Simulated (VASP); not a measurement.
# WS2 (n.a) in VASP: single point with PBEsol

Aim: the single point of WS2 (n.a) with PBEsol.

Everything below comes from runs of VASP 6.6.1. Logs are shortened: lines on timing, memory, paths and dates and some standing lists are left out, and cuts for length are marked.

## 1. The cell of the first run

The cell holds a slab with vacuum, 3 atoms: a = 3.174 Å, b = 3.174 Å, c = 24.940 Å, α = 90.00°, β = 90.00°, γ = 120.00°.

## 2. Single point, PBEsol

File INCAR:

```
SYSTEM = WS2
PREC = Accurate ; ENCUT = 400
EDIFF = 1E-6 ; ISMEAR = 0
SIGMA = 0.04 ; LREAL = .FALSE.
LASPH = .TRUE. ; NELM = 120
ALGO = Normal ; ISIF = 2
LWAVE = .FALSE. ; LCHARG = .FALSE.
LDIPOL = .TRUE. ; IDIPOL = 3
DIPOL = 0.5 0.5 0.368 ; GGA = PS
NBANDS = 20 ; GGA_COMPAT = .FALSE.
NELMDL = -8
```

File KPOINTS:

```
regular mesh
0
G
  12 12 1
  0 0 0
```

File POSCAR:

```
WS2
1.0
    3.1743810999      0.0000000000      0.0000000000
   -1.5871905499      2.7490946738      0.0000000000
    0.0000000000      0.0000000000     24.9400000000
S W
2 1
Direct
    0.6666666667      0.3333333333      0.3057284254
    0.6666666667      0.3333333333      0.4305630634
    0.3333333333      0.6666666667      0.3681442945
```

Potentials or basis: VASP PAW PBE potentials, release 64 (S, W_sv).

The run is started by

```console
cat potpaw_PBE.64/S/POTCAR potpaw_PBE.64/W_sv/POTCAR > POTCAR
mpirun -np 1 vasp_std > vasp.out
```

OUTCAR:

```text
SYSTEM = WS2
   PREC = Accurate
   ENCUT = 400
   EDIFF = 1E-6
   ISMEAR = 0
   LREAL = .FALSE.
   LASPH = .TRUE.
   NELM = 120
   ISIF = 2
   GGA = PS
   NELMDL = -8

 ion  position               nearest neighbor table
   1  0.667  0.333  0.306-   3 2.40   3 2.40   3 2.40
   2  0.667  0.333  0.431-   3 2.40   3 2.40   3 2.40
   3  0.333  0.667  0.368-   1 2.40   1 2.40   1 2.40   2 2.40   2 2.40   2 2.40

  LATTYP: Found a hexagonal cell.
 ALAT       =     3.1743810999
 C/A-ratio  =     7.8566496004

  Lattice vectors:

 A1 = (   3.1743810999,   0.0000000000,   0.0000000000)
 A2 = (  -1.5871905499,   2.7490946738,   0.0000000000)
 A3 = (   0.0000000000,   0.0000000000,  24.9400000000)

Analysis of symmetry for initial positions (statically):
=====================================================================
 Subroutine PRICEL returns:
 Original cell was already a primitive cell.

 Routine SETGRP: Setting up the symmetry group for a
 hexagonal supercell.

 Subroutine GETGRP returns: Found 12 space group operations
 (whereof  6 operations were pure point group operations)
 out of a pool of 24 trial point group operations.

The static configuration has the point symmetry C_3v.
 The point group associated with its full space group is D_3h.

Analysis of symmetry for dynamics (positions and initial velocities):
=====================================================================
 Subroutine PRICEL returns:
 Original cell was already a primitive cell.

 Routine SETGRP: Setting up the symmetry group for a
 hexagonal supercell.

 Subroutine GETGRP returns: Found 12 space group operations
 (whereof  6 operations were pure point group operations)
 out of a pool of 24 trial point group operations.

The dynamic configuration has the point symmetry C_3v.
 The point group associated with its full space group is D_3h.

 Subroutine INISYM returns: Found 12 space group operations
 (whereof  6 operations are pure point group operations),
 and found     1 'primitive' translations

----------------------------------------------------------------------------------------

                                     Primitive cell

  volume of cell :     217.6433

  direct lattice vectors                    reciprocal lattice vectors
     3.174381100  0.000000000  0.000000000     0.315022037  0.181878058  0.000000000
    -1.587190550  2.749094674  0.000000000     0.000000000  0.363756116  0.000000000
     0.000000000  0.000000000 24.940000000     0.000000000  0.000000000  0.040096231

  length of vectors
     3.174381100  3.174381100 24.940000000     0.363756116  0.363756116  0.040096231

  position of ions in fractional coordinates (direct lattice)
     0.666666667  0.333333333  0.305728425
     0.666666667  0.333333333  0.430563063
     0.333333333  0.666666667  0.368144294

  ion indices of the primitive-cell ions
   primitive index   ion index
                 1           1
                 2           2
                 3           3

----------------------------------------------------------------------------------------

 KPOINTS: regular mesh

Automatic generation of k-mesh.
 Grid dimensions read from file:
 generate k-points for:   12   12    1

 Generating k-lattice:

  Cartesian coordinates                     Fractional coordinates (reciprocal lattice)
     0.026251836  0.015156505  0.000000000     0.083333333  0.000000000  0.000000000
     0.000000000  0.030313010  0.000000000     0.000000000  0.083333333  0.000000000
     0.000000000  0.000000000  0.040096231     0.000000000  0.000000000  1.000000000

  Length of vectors
     0.030313010  0.030313010  0.040096231

  Shift w.r.t. Gamma in fractional coordinates (k-lattice)
     0.000000000  0.000000000  0.000000000

 Subroutine IBZKPT returns following result:
 ===========================================

 Found     19 irreducible k-points:

 Following reciprocal coordinates:
            Coordinates               Weight
  0.000000  0.000000  0.000000      1.000000
  0.083333  0.000000  0.000000      6.000000
  0.166667  0.000000  0.000000      6.000000
  0.250000  0.000000  0.000000      6.000000
  0.333333  0.000000  0.000000      6.000000
  0.416667  0.000000  0.000000      6.000000
[... 11 lines left out ...]
  0.333333  0.250000  0.000000     12.000000
  0.333333  0.333333  0.000000      2.000000
   k-points           NKPTS =     19   k-points in BZ     NKDIM =     19   number of bands    NBANDS=     20
   number of dos      NEDOS =    301   number of ions     NIONS =      3
   total plane-waves  NPLWV =  96768
   dimension x,y,z NGX =    24 NGY =   24 NGZ =  168
   dimension x,y,z NGXF=    48 NGYF=   48 NGZF=  336
   ions per type =               2   1
   NGX,Y,Z   is equivalent  to a cutoff of  12.57, 12.57, 11.20 a.u.
   NGXF,Y,Z  is equivalent  to a cutoff of  25.14, 25.14, 22.40 a.u.
 SYSTEM =  WS2
   PREC   = accura    normal or accurate (medium, high low for compatibility)
   ISTART =      0    job   : 0-new  1-cont  2-samecut
   ICHARG =      2    charge: 1-file 2-atom 10-const
   ISPIN  =      1    spin polarized calculation?
   LNONCOLLINEAR =      F non collinear calculations
   LSORBIT =      F    spin-orbit coupling
   LASPH  =      T    aspherical Exc in radial PAW
   ENCUT  =  400.0 eV  29.40 Ry    5.42 a.u.   5.18  5.18 40.67*2*pi/ulx,y,z
   NELM   =    120;   NELMIN=  2; NELMDL= -8     # of ELM steps
   EDIFF  = 0.1E-05   stopping-criterion for ELM
   LREAL  =      F    real-space projection
   EDIFFG = 0.1E-04   stopping-criterion for IOM
   NSW    =      0    number of steps for IOM
   IBRION =     -1    ionic relax: 0-MD 1-quasi-New 2-CG
   NFREE  =      0    steps in history (QN), initial steepest desc. (CG)
   ISIF   =      2    stress and relaxation
   ISYM   =      2    0-nonsym 1-usesym 2-fastsym
   POTIM  = 0.5000    time-step for ionic-motion
   TEBEG  =    0.0;   TEEND  =   0.0 temperature during run
   PSTRESS=    0.0 pullay stress
   NELECT =      26.0000    total number of electrons
   NUPDOWN=      -1.0000    fix difference up-down
   EMIN   =  10.00;   EMAX   =-10.00  energy-range for DOS
   EFERMI =   0.00;   METHOD = LEGACY
   ISMEAR =     0;   SIGMA  =   0.04  broadening in eV -4-tet -1-fermi 0-gaus
   EFERMI_NEDOS =   21; number of points for ismear=-14 and -15
   IALGO  =     38    algorithm
   IMIX   =      4    mixing-type and parameters
     AMIX     =   0.40;   BMIX     =  1.00
     AMIX_MAG =   1.60;   BMIX_MAG =  1.00
  volume/ion in A,a.u.               =      72.55       489.58
  Fermi-wavevector in a.u.,A,eV,Ry     =   0.806277  1.523642  8.844908  0.650082
  Thomas-Fermi vector in A             =   1.914679
   LORBIT       =      0    0 simple, 1 ext, 2 COOP (PROOUT), +10 PAW based schemes
   GGA     = PS    functional components
   LHFCALC =     F    Hartree Fock is set to
   AEXX    =    0.0000 exact exchange contribution
   IVDW    =     0    specifies the selected vdW correction
   LEPSILON=     F    determine dielectric tensor
   LRPA    =     F    only Hartree local field effects (RPA)
 non-spin polarized calculation
 Gauss-broadening in eV      SIGMA  =   0.04
  energy-cutoff  :      400.00
  volume of cell :      217.64
 maximum number of plane-waves:      3985
 NGX is ok and might be reduce to    24
   NGX = 11   NGY = 11   NGZ = 81

 dipolmoment           0.000000      0.000000      0.000018 electrons x Angstroem

 number of electron      26.0000000 magnetization

 dipolmoment           0.000000      0.000000     -0.000489 electrons x Angstroem

 Free energy of the ion-electron system (eV)
  ---------------------------------------------------
  ext. energy  EPLUGINS =         0.00000000
  ---------------------------------------------------
  free energy    TOTEN  =       -25.24022082 eV

  energy without entropy =      -25.24022082  energy(sigma->0) =      -25.24022082

 E-fermi :  -2.5229     XC(G=0):  -3.1193

 val. band max:       -2.6948583924   @ k =   0.3333   0.3333   0.0000
 cond. band min:      -0.8831693550   @ k =   0.3333   0.3333   0.0000
 fundamental gap:      1.8116890374
 Fermi energy:        -2.5228968113

 k-point     1 :       0.0000    0.0000    0.0000
  band No.  band energies     occupation
      1     -76.6269      2.00000
      2     -40.8816      2.00000
      3     -40.7204      2.00000
      4     -40.7204      2.00000
      5     -17.4936      2.00000
      6     -15.7885      2.00000
[... 12 lines left out ...]
     19       2.7770      0.00000
     20       2.9298      0.00000

 k-point     2 :       0.0833    0.0000    0.0000
  band No.  band energies     occupation
      1     -76.6257      2.00000
      2     -40.8773      2.00000
      3     -40.7442      2.00000
      4     -40.7259      2.00000
      5     -17.3764      2.00000
      6     -15.7467      2.00000
[... 12 lines left out ...]
     19       2.9153      0.00000
     20       3.2144      0.00000

 k-point     3 :       0.1667    0.0000    0.0000
  band No.  band energies     occupation
      1     -76.6224      2.00000
      2     -40.8655      2.00000
      3     -40.8087      2.00000
      4     -40.7409      2.00000
      5     -17.0428      2.00000
      6     -15.6280      2.00000
[... 12 lines left out ...]
     19       3.3169      0.00000
     20       3.7512      0.00000

 k-point     4 :       0.2500    0.0000    0.0000
  band No.  band energies     occupation
      1     -76.6181      2.00000
      2     -40.8957      2.00000
      3     -40.8495      2.00000
      4     -40.7614      2.00000
      5     -16.5471      2.00000
      6     -15.4536      2.00000
[... 12 lines left out ...]
     19       3.9393      0.00000
     20       4.4000      0.00000

 k-point     5 :       0.3333    0.0000    0.0000
  band No.  band energies     occupation
      1     -76.6137      2.00000
      2     -40.9815      2.00000
      3     -40.8334      2.00000
      4     -40.7818      2.00000
      5     -15.9856      2.00000
      6     -15.2618      2.00000
[... 12 lines left out ...]
     19       4.6005      0.00000
     20       4.7109      0.00000

 k-point     6 :       0.4167    0.0000    0.0000
  band No.  band energies     occupation
      1     -76.6105      2.00000
      2     -41.0434      2.00000
      3     -40.8215      2.00000
      4     -40.7967      2.00000
      5     -15.5112      2.00000
      6     -15.1075      2.00000
[... 12 lines left out ...]
     19       4.8685      0.00000
     20       5.0296      0.00000

 k-point     7 :       0.5000    0.0000    0.0000
  band No.  band energies     occupation
      1     -76.6093      2.00000
      2     -41.0659      2.00000
      3     -40.8172      2.00000
      4     -40.8021      2.00000
      5     -15.3181      2.00000
      6     -15.0475      2.00000
[... 12 lines left out ...]
     19       4.9680      0.00000
     20       5.2771      0.00000
[... 162 lines left out ...]
 k-point    15 :       0.3333    0.1667    0.0000
  band No.  band energies     occupation
      1     -76.6093      2.00000
      2     -41.0229      2.00000
      3     -40.8468      2.00000
      4     -40.8172      2.00000
      5     -15.3417      2.00000
      6     -15.0271      2.00000
[... 12 lines left out ...]
     19       5.6148      0.00000
     20       5.8320      0.00000

 k-point    16 :       0.4167    0.1667    0.0000
  band No.  band energies     occupation
      1     -76.6083      2.00000
      2     -41.0378      2.00000
      3     -40.8562      2.00000
      4     -40.8135      2.00000
      5     -15.1717      2.00000
      6     -14.9689      2.00000
[... 12 lines left out ...]
     19       5.9859      0.00000
     20       6.5988      0.00000

 k-point    17 :       0.2500    0.2500    0.0000
  band No.  band energies     occupation
      1     -76.6093      2.00000
      2     -41.0025      2.00000
      3     -40.8678      2.00000
      4     -40.8172      2.00000
      5     -15.3494      2.00000
      6     -15.0202      2.00000
[... 12 lines left out ...]
     19       5.3913      0.00000
     20       5.8504      0.00000

 k-point    18 :       0.3333    0.2500    0.0000
  band No.  band energies     occupation
      1     -76.6077      2.00000
      2     -41.0066      2.00000
      3     -40.9025      2.00000
      4     -40.8113      2.00000
      5     -15.0870      2.00000
      6     -14.9206      2.00000
[... 12 lines left out ...]
     19       5.0940      0.00000
     20       6.4781      0.00000

 k-point    19 :       0.3333    0.3333    0.0000
  band No.  band energies     occupation
      1     -76.6071      2.00000
      2     -40.9795      2.00000
      3     -40.9441      2.00000
      4     -40.8092      2.00000
      5     -14.9917      2.00000
      6     -14.8780      2.00000
[... 12 lines left out ...]
     19       4.4166      0.00000
     20       6.6750      0.00000

------------------------ aborting loop because EDIFF is reached ----------------------------------------

 vacuum level on the upper side and lower side of the slab       (xc-potential included)        -0.013        -0.003

  FORCE on cell =-STRESS in cart. coord.  units (eV):
  Direction    XX          YY          ZZ          XY          YZ          ZX
  --------------------------------------------------------------------------------------
  -------------------------------------------------------------------------------------
  Total       -0.8572015     -0.8572015      0.0293857     -0.0000000      0.0000000      0.0000000
  in kB       -6.3102749     -6.3102749      0.2163225     -0.0000000      0.0000000      0.0000000
  external PRESSURE =      -4.1347424 kB  Pullay stress =       0.0000000 kB

 VOLUME and BASIS-vectors are now :
 -----------------------------------------------------------------------------
  energy-cutoff  :      400.00
  volume of cell :      217.64
      direct lattice vectors                 reciprocal lattice vectors
     3.174381100  0.000000000  0.000000000     0.315022037  0.181878058  0.000000000
    -1.587190550  2.749094674  0.000000000     0.000000000  0.363756116  0.000000000
     0.000000000  0.000000000 24.940000000     0.000000000  0.000000000  0.040096231

 POSITION                                       TOTAL-FORCE (eV/Angst)
 -----------------------------------------------------------------------------------
      1.58719      0.91636      7.62487         0.000000      0.000000     -0.017649
      1.58719      0.91636     10.73824         0.000000      0.000000      0.017649
     -0.00000      1.83273      9.18152        -0.000000     -0.000000      0.000000
 -----------------------------------------------------------------------------------
    total drift:                               -0.000000      0.000000     -0.072890

  FREE ENERGIE OF THE ION-ELECTRON SYSTEM (eV)
  ---------------------------------------------------
  free  energy   TOTEN  =       -25.2402208193 eV

  energy  without entropy=      -25.2402208193  energy(sigma->0) =      -25.24022082

 vacuum level on the upper side and lower side of the slab         3.038         3.048
```

Wall time 2.8 min (1 thread of Intel Xeon 8259CL, shared host); peak memory 0.31 GiB.

Results:

| Quantity | Value |
| --- | --- |
| Free energy | -25.2402 eV |
| Largest force | 0.018 eV/Å |
| Band gap on the k mesh | 1.81 eV, direct |

Forces on the atoms (eV/Å):
```
S    0.000  0.000 -0.018
S    0.000  0.000  0.018
W    0.000  0.000  0.000
```

Levels at points of the mesh, in eV from the valence-band top:
```
           k point  band 11  band 12  band 13  band 14  band 15  band 16
(0.00, 0.00, 0.00)    -1.64    -1.64    -0.01     2.93     2.93     3.14
(0.50, 0.00, 0.00)    -2.09    -1.26    -0.93     2.88     3.35     4.09
```

Caveat: the PAW data sets were made with another functional, which shifts forces and pressure a little; spin-orbit coupling is left out, which moves the levels of the heavy elements.
